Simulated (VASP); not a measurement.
# SnSe (I4/mmm) in VASP: a series of runs, part 3 of 4

VASP 6.6.1.

## Step 5: Electric field gradients, PBEsol (zz strain of +2 %)

File INCAR:

```
  PREC = Accurate
  ENCUT = 400
  EDIFF = 1E-8
  ISMEAR = -1
  SIGMA = 0.01
  LREAL = F
  LASPH = T
  NELM = 120
  ALGO = Normal
  ISIF = 2
  LWAVE = F
  LCHARG = F
  GGA = PS
  LEFG = T
  NBANDS = 17
  GGA_COMPAT = F
```

File KPOINTS:

```
Automatic mesh
0
Gamma
  7 7 7
```

File POSCAR:

```
SnSe
1.0
    0.0000000000      3.0100000000      3.0702000000
    3.0100000000      0.0000000000      3.0702000000
    3.0100000000      3.0100000000      0.0000000000
Sn Se
1 1
Direct
    0.0000000000      0.0000000000      0.0000000000
    0.5000000000      0.5000000000      0.5000000000
```

Potentials or basis: VASP PAW PBE potentials, release 64 (Sn_d, Se).

The run is started by

```
$ cat potpaw_PBE.64/Sn_d/POTCAR potpaw_PBE.64/Se/POTCAR > POTCAR
$ mpirun -np 1 vasp_std > vasp.out
```

OUTCAR:

```text
PREC = Accurate
   ENCUT = 400
   EDIFF = 1E-8
   ISMEAR = -1
   LREAL = F
   LASPH = T
   NELM = 120
   ISIF = 2
   GGA = PS

 ion  position               nearest neighbor table
   1  0.000  0.000  0.000-   2 3.01   2 3.01   2 3.01   2 3.01   2 3.07   2 3.07
   2  0.500  0.500  0.500-   1 3.01   1 3.01   1 3.01   1 3.01   1 3.07   1 3.07

  LATTYP: Found a body centered tetragonal cell.
 ALAT       =     4.2567828227
 C/A-ratio  =     1.4424978336

  Lattice vectors:

 A1 = (  -3.0100000000,   0.0000000000,   3.0702000000)
 A2 = (   3.0100000000,   0.0000000000,   3.0702000000)
 A3 = (   0.0000000000,   3.0100000000,  -3.0702000000)

Analysis of symmetry for initial positions (statically):
=====================================================================
 Subroutine PRICEL returns:
 Original cell was already a primitive cell.

 Routine SETGRP: Setting up the symmetry group for a
 body centered tetragonal supercell.

 Subroutine GETGRP returns: Found 16 space group operations
 (whereof 16 operations were pure point group operations)
 out of a pool of 16 trial point group operations.

The static configuration has the point symmetry D_4h.

Analysis of symmetry for dynamics (positions and initial velocities):
=====================================================================
 Subroutine PRICEL returns:
 Original cell was already a primitive cell.

 Routine SETGRP: Setting up the symmetry group for a
 body centered tetragonal supercell.

 Subroutine GETGRP returns: Found 16 space group operations
 (whereof 16 operations were pure point group operations)
 out of a pool of 16 trial point group operations.

The dynamic configuration has the point symmetry D_4h.

 Subroutine INISYM returns: Found 16 space group operations
 (whereof 16 operations are pure point group operations),
 and found     1 'primitive' translations

----------------------------------------------------------------------------------------

                                     Primitive cell

  volume of cell :      55.6326

  direct lattice vectors                    reciprocal lattice vectors
     0.000000000  3.010000000  3.070200000    -0.166112957  0.166112957  0.162855840
     3.010000000  0.000000000  3.070200000     0.166112957 -0.166112957  0.162855840
     3.010000000  3.010000000  0.000000000     0.166112957  0.166112957 -0.162855840

  length of vectors
     4.299561378  4.299561378  4.256782823     0.285847955  0.285847955  0.285847955

  position of ions in fractional coordinates (direct lattice)
     0.000000000  0.000000000  0.000000000
     0.500000000  0.500000000  0.500000000

  ion indices of the primitive-cell ions
   primitive index   ion index
                 1           1
                 2           2

----------------------------------------------------------------------------------------

 KPOINTS: Automatic mesh

[... 66 lines left out ...]
   NELM   =    120;   NELMIN=  2; NELMDL= -5     # of ELM steps
   EDIFF  = 0.1E-07   stopping-criterion for ELM
   LREAL  =      F    real-space projection
   EDIFFG = 0.1E-06   stopping-criterion for IOM
   NSW    =      0    number of steps for IOM
   IBRION =     -1    ionic relax: 0-MD 1-quasi-New 2-CG
   NFREE  =      0    steps in history (QN), initial steepest desc. (CG)
   ISIF   =      2    stress and relaxation
   ISYM   =      2    0-nonsym 1-usesym 2-fastsym
   POTIM  = 0.5000    time-step for ionic-motion
   TEBEG  =    0.0;   TEEND  =   0.0 temperature during run
   PSTRESS=    0.0 pullay stress
   NELECT =      20.0000    total number of electrons
   NUPDOWN=      -1.0000    fix difference up-down
   EMIN   =  10.00;   EMAX   =-10.00  energy-range for DOS
   EFERMI =   0.00;   METHOD = LEGACY
   ISMEAR =    -1;   SIGMA  =   0.01  broadening in eV -4-tet -1-fermi 0-gaus
   EFERMI_NEDOS =   21; number of points for ismear=-14 and -15
   IALGO  =     38    algorithm
   IMIX   =      4    mixing-type and parameters
     AMIX     =   0.40;   BMIX     =  1.00
     AMIX_MAG =   1.60;   BMIX_MAG =  1.00
  volume/ion in A,a.u.               =      27.82       187.71
  Fermi-wavevector in a.u.,A,eV,Ry     =   1.164059  2.199752 18.436344  1.355033
  Thomas-Fermi vector in A             =   2.300601
   LORBIT       =      0    0 simple, 1 ext, 2 COOP (PROOUT), +10 PAW based schemes
   GGA     = PS    functional components
   LHFCALC =     F    Hartree Fock is set to
   AEXX    =    0.0000 exact exchange contribution
   IVDW    =     0    specifies the selected vdW correction
   LEPSILON=     F    determine dielectric tensor
   LRPA    =     F    only Hartree local field effects (RPA)
 non-spin polarized calculation
  energy-cutoff  :      400.00
  volume of cell :       55.63
 maximum number of plane-waves:      1022
   NGX = 13   NGY = 13   NGZ = 13

 number of electron      20.0000005 magnetization

 Free energy of the ion-electron system (eV)
  ---------------------------------------------------
  ext. energy  EPLUGINS =         0.00000000
  ---------------------------------------------------
  free energy    TOTEN  =        -8.95329721 eV

  energy without entropy =       -8.95329721  energy(sigma->0) =       -8.95329721

 E-fermi :   5.4425     XC(G=0):  -9.6867

 val. band max:        5.1643287061   @ k =  -0.2857   0.1429   0.0000
 cond. band min:       5.8345098695   @ k =  -0.2857   0.0000   0.1429
 fundamental gap:      0.6701811633
 Fermi energy:         5.4425316444

 k-point     1 :       0.0000    0.0000    0.0000
  band No.  band energies     occupation
      1     -16.2700      2.00000
      2     -16.2686      2.00000
      3     -16.2686      2.00000
      4     -16.2626      2.00000
      5     -16.2606      2.00000
      6      -8.5207      2.00000
[... 457 lines left out ...]
      4     -16.2577      2.00000
      5     -16.2552      2.00000
      6      -7.5081      2.00000
[... 9 lines left out ...]
     16      15.2073      0.00000
     17      16.7061      0.00000

 [... further k-points ...]
[... 5 lines left out ...]
  --------------------------------------------------------------------------------------
  -------------------------------------------------------------------------------------
  Total       -0.7265528     -0.7265528     -1.4120037      0.0000000      0.0000000      0.0000000
  in kB      -20.9241639    -20.9241639    -40.6646244      0.0000000      0.0000000      0.0000000
  external PRESSURE =     -27.5043174 kB  Pullay stress =       0.0000000 kB

 VOLUME and BASIS-vectors are now :
 -----------------------------------------------------------------------------
  energy-cutoff  :      400.00
  volume of cell :       55.63
      direct lattice vectors                 reciprocal lattice vectors
     0.000000000  3.010000000  3.070200000    -0.166112957  0.166112957  0.162855840
     3.010000000  0.000000000  3.070200000     0.166112957 -0.166112957  0.162855840
     3.010000000  3.010000000  0.000000000     0.166112957  0.166112957 -0.162855840

 POSITION                                       TOTAL-FORCE (eV/Angst)
 -----------------------------------------------------------------------------------
      0.00000      0.00000      0.00000         0.000000     -0.000000      0.000000
      3.01000      3.01000      3.07020         0.000000      0.000000     -0.000000
 -----------------------------------------------------------------------------------
    total drift:                               -0.000000      0.000000      0.000000

  FREE ENERGIE OF THE ION-ELECTRON SYSTEM (eV)
  ---------------------------------------------------
  free  energy   TOTEN  =        -8.9532972088 eV

  energy  without entropy=       -8.9532972088  energy(sigma->0) =       -8.95329721

 Electric field gradients (V/A^2)
---------------------------------------------------------------------
 ion       V_xx      V_yy      V_zz      V_xy      V_xz      V_yz
---------------------------------------------------------------------
   1     -13.214   -13.214    26.428     0.001     0.000     0.000
   2      -1.315    -1.315     2.631    -0.000     0.000     0.000
---------------------------------------------------------------------

 Electric field gradients after diagonalization (V/A^2)
 (convention: |V_zz| > |V_xx| > |V_yy|)
----------------------------------------------------------------------
 ion       V_xx      V_yy      V_zz     asymmetry (V_yy - V_xx)/ V_zz
----------------------------------------------------------------------
   1     -13.216   -13.213    26.428       0.000
   2      -1.315    -1.315     2.631       0.000
----------------------------------------------------------------------

           NMR quadrupolar parameters

 Cq : quadrupolar parameter    Cq=e*Q*V_zz/h
 eta: asymmetry parameters     (V_yy - V_xx)/ V_zz
 Q  : nuclear electric quadrupole moment in mb (millibarn)
----------------------------------------------------------------------
 ion       Cq(MHz)       eta       Q (mb)
----------------------------------------------------------------------
   1       0.064       0.000       1.000
   2       0.006       0.000       1.000
----------------------------------------------------------------------
```

OSZICAR:

```text
N       E                     dE             d eps       ncg     rms          rms(c)
DAV:   1     0.120357176155E+03    0.12036E+03   -0.85054E+03  1403   0.121E+03
DAV:   2     0.221685780080E+01   -0.11814E+03   -0.11429E+03  1466   0.308E+02
DAV:   3    -0.886394016109E+01   -0.11081E+02   -0.10977E+02  1643   0.884E+01
DAV:   4    -0.913042659565E+01   -0.26649E+00   -0.26627E+00  1610   0.147E+01
DAV:   5    -0.913784055083E+01   -0.74140E-02   -0.74134E-02  1913   0.235E+00    0.293E+00
DAV:   6    -0.895722148378E+01    0.18062E+00   -0.45030E-01  2022   0.422E+00    0.172E+00
DAV:   7    -0.895336431020E+01    0.38572E-02   -0.70523E-02  1595   0.127E+00    0.847E-01
DAV:   8    -0.895347448786E+01   -0.11018E-03   -0.73873E-03  1714   0.718E-01    0.100E-01
DAV:   9    -0.895326722788E+01    0.20726E-03   -0.13578E-03  1993   0.265E-01    0.453E-02
DAV:  10    -0.895329550165E+01   -0.28274E-04   -0.11647E-04  1578   0.685E-02    0.871E-03
DAV:  11    -0.895329720838E+01   -0.17067E-05   -0.63673E-06  1847   0.192E-02    0.200E-03
DAV:  12    -0.895329725843E+01   -0.50046E-07   -0.24126E-07  1795   0.604E-03    0.567E-04
DAV:  13    -0.895329723222E+01    0.26207E-07   -0.21737E-08  1490   0.999E-04    0.249E-04
DAV:  14    -0.895329719934E+01    0.32875E-07   -0.83961E-09  1230   0.122E-03    0.770E-05
DAV:  15    -0.895329721056E+01   -0.11213E-07   -0.10010E-09   808   0.393E-04    0.421E-05
DAV:  16    -0.895329720877E+01    0.17917E-08   -0.34465E-10   801   0.259E-04
   1 F= -.89532972E+01 E0= -.89532972E+01  d E =-.111260E-13
```

stdout:

```text
POSCAR found type information on POSCAR SnSe
 POSCAR found :  2 types and       2 ions
 scaLAPACK will be used
 -----------------------------------------------------------------------------
|                                                                             |
|                                                                             |
|     You enforced a specific xc type in the INCAR file but a different       |
|     I HOPE YOU KNOW WHAT YOU ARE DOING!                                     |
|                                                                             |
 -----------------------------------------------------------------------------

 LDA part: xc-table for (Slater+PW92), standard interpolation
 POSCAR, INCAR and KPOINTS ok, starting setup
 FFT: planning ... GRIDC
 FFT: planning ... GRID_SOFT
 FFT: planning ... GRID
 WAVECAR not read
 entering main loop
ion   1

ion   2
```

It took 50 s on 1 thread of Intel Xeon 8259CL, shared host; peak memory 0.17 GiB.

What came out:

```yaml
Free_energy: -8.9533 eV
Pressure: -2.8 GPa
Band_gap_on_the_k_mesh: 0.67 eV (least direct gap 0.70 eV)
Largest_electric_field_gradient_by_atom: Sn +26.4; Se +2.6 V/Å²
```

Electric field gradients, principal values (V/Å²):
| atom | least | middle | greatest (by size) |
| --- | --- | --- | --- |
| 1 Sn | -13.213 | -13.216 | 26.428 |
| 2 Se | -1.315 | -1.315 | 2.631 |

Caveat: the cell differs from its parent crystal (zz strain of +2 %); semilocal functionals underestimate gaps, and a narrow one can read as zero; without QUAD_EFG the Cq values of the log hold for a quadrupole moment of 1 mb, not for the nuclei; the PAW data sets were made with another functional, which shifts forces and pressure a little; spin-orbit coupling is left out, which moves the levels of the heavy elements.

[end of part 3 of 4]
